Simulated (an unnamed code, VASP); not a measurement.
# One calculation of Rh, two programs

```xyz
1
Lattice="0.0000 1.9270 1.9270 1.9270 0.0000 1.9270 1.9270 1.9270 0.0000" Properties=species:S:1:pos:R:3 pbc="T T T"
Rh    0.0000    0.0000    0.0000
```

Alike in both runs: functional RPBE; k mesh 14 × 14 × 14; occupations fermi-dirac, width 0.05 eV; collinear spin.

The unnamed code relaxed the structure, and its values are those at the end. VASP's run is a single point on that final structure, the one shown.

```csv
,VASP,unnamed code
version,VASP 6.6.1,unnamed code
potentials or method,"VASP PAW PBE potentials, release 64 (Rh_pv)","plane waves (420 eV) with PAW, scalar-relativistic"
plane-wave cutoff (eV),520,420
valence electrons in the cell,15,17
```

|  | VASP | unnamed code | unnamed code less VASP |
| --- | --- | --- | --- |
| pressure (GPa) | 0.1 | 0.0 | -0.11 |
| net moment per atom (μB) | 0.00 | 0.00 | 0.000 |

VASP's potentials were made for PBE, not for RPBE. VASP's potentials hold 15 valence electrons a cell and the unnamed code's 17, so a difference there can come from the potentials and not from the codes. The unnamed code's warnings: seeded moment not kept.
